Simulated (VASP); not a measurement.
# CuO (P1) in VASP: single point with LDA+U

Aim: the single point of CuO with LDA+U.

All numbers are computed with VASP 6.6.1; they aren't measurements. Logs are shortened: lines on timing, memory, paths and dates and some standing lists are left out, and cuts for length are marked.

## Step 1: The cell of the first run

The typed cell holds 8 atoms: a = 2.900 Å, b = 5.544 Å, c = 5.643 Å, α = 113.11°, β = 101.64°, γ = 92.01°.

## Step 2: Single point, LDA+U

INCAR

```
ALGO = Normal
EDIFF = 1E-6
ENCUT = 520
GGA = CA
ISIF = 2
ISMEAR = -1
LASPH = T
LCHARG = F
LDAU = T
LDAUJ = 0 0
LDAUL = 2 -1
LDAUPRINT = 1
LDAUTYPE = 2
LDAUU = 8 0
LMAXMIX = 4
LREAL = F
LWAVE = F
NBANDS = 44
NELM = 150
PREC = Accurate
SIGMA = 0.05
```

KPOINTS

```
k-points
0
Gamma
  9 5 5
```

POSCAR

```
CuO
1.0
    2.3418500000     -1.7113000000      0.0000000000
   -1.4918200000     -1.7113000000     -5.0578700000
    2.3418500000      5.1339000000      0.0000000000
Cu O
4 4
Direct
    0.3213271600      0.9565765600      0.2905417800
    0.6786728400      0.0434234400      0.7094582200
    0.3225567000      0.5218645100      0.6836463300
    0.6774433000      0.4781354900      0.3163536700
    0.4176716400      0.7073204800      0.0098998500
    0.4139283600      0.7926795200      0.6585001500
    0.2249395900      0.3481680500      0.0734239800
    0.9434604100      0.1518319500      0.2581760200
```

Potentials or basis: VASP PAW LDA potentials, release 64 (Cu, O).

The run is started by

```sh
> cat potpaw_LDA.64/Cu/POTCAR potpaw_LDA.64/O/POTCAR > POTCAR
> mpirun -np 1 vasp_std > vasp.out
```

OUTCAR:

```text
EDIFF = 1E-6
   ENCUT = 520
   GGA = CA
   ISIF = 2
   ISMEAR = -1
   LASPH = T
   LREAL = F
   NELM = 150
   PREC = Accurate

 ion  position               nearest neighbor table
   1  0.321  0.957  0.291-   8 1.60   5 1.73   8 2.15   2 2.23
   2  0.679  0.043  0.709-   6 1.46   1 2.23   7 2.31
   3  0.323  0.522  0.684-   6 1.58   5 1.68   4 2.42   4 2.43
   4  0.677  0.478  0.316-   7 1.60   8 1.93   7 2.26   6 2.32   3 2.42   3 2.43
   5  0.418  0.707  0.010-   3 1.68   1 1.73
   6  0.414  0.793  0.659-   2 1.46   3 1.58   4 2.32
   7  0.225  0.348  0.073-   4 1.60   4 2.26   2 2.31
   8  0.943  0.152  0.258-   1 1.60   4 1.93   1 2.15

  LATTYP: Found a triclinic cell.
 ALAT       =     5.8009685786
 B/A-ratio  =     1.6360783372
 C/A-ratio  =     2.0759489700
 COS(alpha) =     0.0013450221
 COS(beta)  =     0.5225206785
 COS(gamma) =     0.8445132113

  Lattice vectors:

 A1 = (  -4.6837000000,  -3.4226000000,   0.0000000000)
 A2 = (  -6.1755200000,  -5.1339000000,  -5.0578700000)
 A3 = (  -4.0419100000,  -5.1339000000,  10.1157400000)

Analysis of symmetry for initial positions (statically):
=====================================================================
 Subroutine PRICEL returns:
 Original cell was already a primitive cell.

 Routine SETGRP: Setting up the symmetry group for a
 triclinic supercell.

 Subroutine GETGRP returns: Found  1 space group operations
 (whereof  1 operations were pure point group operations)
 out of a pool of  2 trial point group operations.

The static configuration has the point symmetry C_1 .

Analysis of symmetry for dynamics (positions and initial velocities):
=====================================================================
 Subroutine PRICEL returns:
 Original cell was already a primitive cell.

 Routine SETGRP: Setting up the symmetry group for a
 triclinic supercell.

 Subroutine GETGRP returns: Found  1 space group operations
 (whereof  1 operations were pure point group operations)
 out of a pool of  2 trial point group operations.

The dynamic configuration has the point symmetry C_1 .

 Subroutine INISYM returns: Found  1 space group operations
 (whereof  1 operations are pure point group operations),
 and found     1 'primitive' translations

----------------------------------------------------------------------------------------

                                     Primitive cell

  volume of cell :      81.0798

  direct lattice vectors                    reciprocal lattice vectors
     2.341850000 -1.711300000  0.000000000     0.320259624 -0.146087770 -0.045032734
    -1.491820000 -1.711300000 -5.057870000     0.000000000  0.000000000 -0.197711685
     2.341850000  5.133900000  0.000000000     0.106753208  0.146087770 -0.080914806

  length of vectors
     2.900484289  5.544016914  5.642799893     0.354874358  0.197711685  0.198204666

  position of ions in fractional coordinates (direct lattice)
     0.321327160  0.956576560  0.290541780
     0.678672840  0.043423440  0.709458220
     0.322556700  0.521864510  0.683646330
     0.677443300  0.478135490  0.316353670
     0.417671640  0.707320480  0.009899850
     0.413928360  0.792679520  0.658500150
     0.224939590  0.348168050  0.073423980
     0.943460410  0.151831950  0.258176020

  ion indices of the primitive-cell ions
   primitive index   ion index
                 1           1
                 2           2
[... 57 lines left out ...]
 -0.111111  0.400000  0.000000      2.000000
 -0.000000  0.000000  0.200000      2.000000
 [... further k-points ...]
   k-points           NKPTS =    113   k-points in BZ     NKDIM =    113   number of bands    NBANDS=     44
   number of dos      NEDOS =    301   number of ions     NIONS =      8
   total plane-waves  NPLWV =  42336
   dimension x,y,z NGX =    24 NGY =   42 NGZ =   42
   dimension x,y,z NGXF=    48 NGYF=   84 NGZF=   84
   ions per type =               4   4
   NGX,Y,Z   is equivalent  to a cutoff of  13.76, 12.59, 12.37 a.u.
   NGXF,Y,Z  is equivalent  to a cutoff of  27.51, 25.19, 24.75 a.u.
 SYSTEM =  unknown system
   PREC   = accura    normal or accurate (medium, high low for compatibility)
   ISTART =      0    job   : 0-new  1-cont  2-samecut
   ICHARG =      2    charge: 1-file 2-atom 10-const
   ISPIN  =      1    spin polarized calculation?
   LNONCOLLINEAR =      F non collinear calculations
   LSORBIT =      F    spin-orbit coupling
   LASPH  =      T    aspherical Exc in radial PAW
   ENCUT  =  520.0 eV  38.22 Ry    6.18 a.u.   5.39 10.31 10.49*2*pi/ulx,y,z
   NELM   =    150;   NELMIN=  2; NELMDL= -5     # of ELM steps
   EDIFF  = 0.1E-05   stopping-criterion for ELM
   LREAL  =      F    real-space projection
   EDIFFG = 0.1E-04   stopping-criterion for IOM
   NSW    =      0    number of steps for IOM
   IBRION =     -1    ionic relax: 0-MD 1-quasi-New 2-CG
   NFREE  =      0    steps in history (QN), initial steepest desc. (CG)
   ISIF   =      2    stress and relaxation
   ISYM   =      2    0-nonsym 1-usesym 2-fastsym
   POTIM  = 0.5000    time-step for ionic-motion
   TEBEG  =    0.0;   TEEND  =   0.0 temperature during run
   PSTRESS=    0.0 pullay stress
   NELECT =      68.0000    total number of electrons
   NUPDOWN=      -1.0000    fix difference up-down
   EMIN   =  10.00;   EMAX   =-10.00  energy-range for DOS
   EFERMI =   0.00;   METHOD = LEGACY
   ISMEAR =    -1;   SIGMA  =   0.05  broadening in eV -4-tet -1-fermi 0-gaus
   EFERMI_NEDOS =   21; number of points for ismear=-14 and -15
   IALGO  =     38    algorithm
   IMIX   =      4    mixing-type and parameters
     AMIX     =   0.40;   BMIX     =  1.00
     AMIX_MAG =   1.60;   BMIX_MAG =  1.00
  volume/ion in A,a.u.               =      10.13        68.39
  Fermi-wavevector in a.u.,A,eV,Ry     =   1.543856  2.917465 32.429376  2.383492
  Thomas-Fermi vector in A             =   2.649460
   LORBIT       =      0    0 simple, 1 ext, 2 COOP (PROOUT), +10 PAW based schemes
 LDA+U is selected, type is set to LDAUTYPE =  2
   angular momentum for each species LDAUL =     2   -1
   U (eV)           for each species LDAUU =   8.0  0.0
   J (eV)           for each species LDAUJ =   0.0  0.0
   GGA     = CA    functional components
   LHFCALC =     F    Hartree Fock is set to
   AEXX    =    0.0000 exact exchange contribution
   IVDW    =     0    specifies the selected vdW correction
   LEPSILON=     F    determine dielectric tensor
   LRPA    =     F    only Hartree local field effects (RPA)
 non-spin polarized calculation
  energy-cutoff  :      520.00
  volume of cell :       81.08
 maximum number of plane-waves:      2213
 NGX is ok and might be reduce to    24

atom =   1  type =  1  l = 2

 onsite density matrix

spin component  1
[... 116 lines left out ...]
  o =  0.9004  v = -0.1402  0.0560  0.4207  0.8025 -0.3952  0.0000  0.0000  0.0000  0.0000  0.0000      0.0000  0.0000  0.0000  0.0000  0.0000  0.0000  0.0000  0.0000  0.0000  0.0000
  o =  0.9004  v =  0.0000  0.0000  0.0000  0.0000  0.0000 -0.1402  0.0560  0.4207  0.8025 -0.3952      0.0000  0.0000  0.0000  0.0000  0.0000  0.0000  0.0000  0.0000  0.0000  0.0000
  o =  0.9479  v =  0.5994 -0.0021 -0.6408  0.2348 -0.4182  0.0000  0.0000  0.0000  0.0000  0.0000      0.0000  0.0000  0.0000  0.0000  0.0000  0.0000  0.0000  0.0000  0.0000  0.0000
  o =  0.9479  v =  0.0000  0.0000  0.0000  0.0000  0.0000  0.5994 -0.0021 -0.6408  0.2348 -0.4182      0.0000  0.0000  0.0000  0.0000  0.0000  0.0000  0.0000  0.0000  0.0000  0.0000
  o =  0.9616  v =  0.0000  0.0000  0.0000  0.0000  0.0000  0.3374 -0.5838  0.0479  0.3842  0.6288      0.0000  0.0000  0.0000  0.0000  0.0000  0.0000  0.0000  0.0000  0.0000  0.0000
  o =  0.9616  v =  0.3374 -0.5838  0.0479  0.3842  0.6288  0.0000  0.0000  0.0000  0.0000  0.0000      0.0000  0.0000  0.0000  0.0000  0.0000  0.0000  0.0000  0.0000  0.0000  0.0000
  o =  0.9780  v =  0.5962  0.6561  0.3785 -0.0091  0.2660  0.0000  0.0000  0.0000  0.0000  0.0000      0.0000  0.0000  0.0000  0.0000  0.0000  0.0000  0.0000  0.0000  0.0000  0.0000
  o =  0.9780  v =  0.0000  0.0000  0.0000  0.0000  0.0000  0.5962  0.6561  0.3785 -0.0091  0.2660      0.0000  0.0000  0.0000  0.0000  0.0000  0.0000  0.0000  0.0000  0.0000  0.0000
  o =  0.9872  v =  0.0000  0.0000  0.0000  0.0000  0.0000 -0.3896  0.4749 -0.5165  0.3913  0.4503      0.0000  0.0000  0.0000  0.0000  0.0000  0.0000  0.0000  0.0000  0.0000  0.0000
  o =  0.9872  v = -0.3896  0.4749 -0.5165  0.3913  0.4503  0.0000  0.0000  0.0000  0.0000  0.0000      0.0000  0.0000  0.0000  0.0000  0.0000  0.0000  0.0000  0.0000  0.0000  0.0000

 number of electron      68.0000013 magnetization

 Free energy of the ion-electron system (eV)
  ---------------------------------------------------
  ext. energy  EPLUGINS =         0.00000000
  ---------------------------------------------------
  free energy    TOTEN  =       -27.04340324 eV

  energy without entropy =      -27.00891503  energy(sigma->0) =      -27.02615914

 E-fermi :   4.4845     XC(G=0): -12.2761

 val. band max:        4.4828312516   @ k =   0.0000   0.4000   0.4000
 cond. band min:       4.4869715891   @ k =  -0.1111  -0.2000   0.2000
 fundamental gap:      0.0041403375
 Fermi energy:         4.4844744803

 k-point     1 :       0.0000    0.0000    0.0000
  band No.  band energies     occupation
      1     -15.5261      2.00000
      2     -14.8744      2.00000
      3     -13.4141      2.00000
      4     -12.9579      2.00000
      5      -4.6389      2.00000
      6      -3.4775      2.00000
[... 1117 lines left out ...]
     43      15.3946      0.00000
     44      17.3137      0.00000

 [... further k-points ...]

------------------------ aborting loop because EDIFF is reached ----------------------------------------

  FORCE on cell =-STRESS in cart. coord.  units (eV):
  Direction    XX          YY          ZZ          XY          YZ          ZX
  --------------------------------------------------------------------------------------
  -------------------------------------------------------------------------------------
  Total       11.6120057      7.0412360     21.5781848     -0.4342175      8.1333444     -0.5944636
  in kB      229.4589200    139.1382722    426.3954998     -8.5803505    160.7188686    -11.7468924
  external PRESSURE =     264.9975640 kB  Pullay stress =       0.0000000 kB

 VOLUME and BASIS-vectors are now :
 -----------------------------------------------------------------------------
  energy-cutoff  :      520.00
  volume of cell :       81.08
      direct lattice vectors                 reciprocal lattice vectors
     2.341850000 -1.711300000  0.000000000     0.320259624 -0.146087770 -0.045032734
    -1.491820000 -1.711300000 -5.057870000     0.000000000  0.000000000 -0.197711685
     2.341850000  5.133900000  0.000000000     0.106753208  0.146087770 -0.080914806

 POSITION                                       TOTAL-FORCE (eV/Angst)
 -----------------------------------------------------------------------------------
      0.00587     -0.69526     -4.83824         2.435824     -0.794788      2.006646
      3.18601      2.40656     -0.21963         4.116204     -3.889789    -10.619643
      1.57785      2.06471     -2.63952         0.210803      1.717312      5.485246
      1.61403     -0.35341     -2.41835         3.888285     -0.112004     -2.037774
     -0.05389     -1.87437     -3.57754         1.469172      1.690965      1.228870
      1.32893      1.31581     -4.00927        -4.407961      1.010532      5.521939
      0.17932     -0.60381     -1.76099        -5.239049     -1.190557      1.673719
      2.58755     -0.54892     -0.76795        -2.473278      1.568330     -3.259002
 -----------------------------------------------------------------------------------
    total drift:                                0.000670     -0.000129     -0.001709

  FREE ENERGIE OF THE ION-ELECTRON SYSTEM (eV)
  ---------------------------------------------------
  free  energy   TOTEN  =       -27.0434032389 eV

  energy  without entropy=      -27.0089150319  energy(sigma->0) =      -27.02615914
```

Wall time 6.1 min (1 thread of Intel Xeon Platinum 8124M at 3.00GHz (Skylake/Cascade Lake), shared host); peak memory 0.38 GiB.

What came out:

```yaml
Free_energy: -27.0434 eV
Pressure: 26.5 GPa
Largest_force: 12.035 eV/Å
Band_gap_on_the_k_mesh: zero (bands 34 and 35 overlap by 0.24 eV)
```

Forces in eV/Å, atoms in the order of the input:
```
Cu    2.436  -0.795   2.007
Cu    4.116  -3.890 -10.620
Cu    0.211   1.717   5.485
Cu    3.888  -0.112  -2.038
O     1.469   1.691   1.229
O    -4.408   1.011   5.522
O    -5.239  -1.191   1.674
O    -2.473   1.568  -3.259
```

Stress tensor (GPa, compression positive):
```
22.95 -0.86 -1.17
-0.86 13.91 16.07
-1.17 16.07 42.64
```

Eigenvalues of the final occupation matrices:
```
    site  spin  trace               eigenvalues
site 1 d     1   4.77  0.92 0.96 0.96 0.97 0.97
site 1 d     2   4.77  0.92 0.96 0.96 0.97 0.97
site 2 d     1   4.84  0.93 0.96 0.97 0.99 0.99
site 2 d     2   4.84  0.93 0.96 0.97 0.99 0.99
site 3 d     1   4.78  0.87 0.96 0.97 0.98 1.00
site 3 d     2   4.78  0.87 0.96 0.97 0.98 1.00
site 4 d     1   4.78  0.90 0.95 0.96 0.98 0.99
site 4 d     2   4.78  0.90 0.95 0.96 0.98 0.99
```

Caveat: the stress differs along the axes, from 14 to 43 GPa; semilocal functionals underestimate gaps, and a narrow one can read as zero; U without spin polarisation on a metal has little footing; forces of over 1 eV/Å act on the atoms, so gaps and moduli don't describe the material at rest.
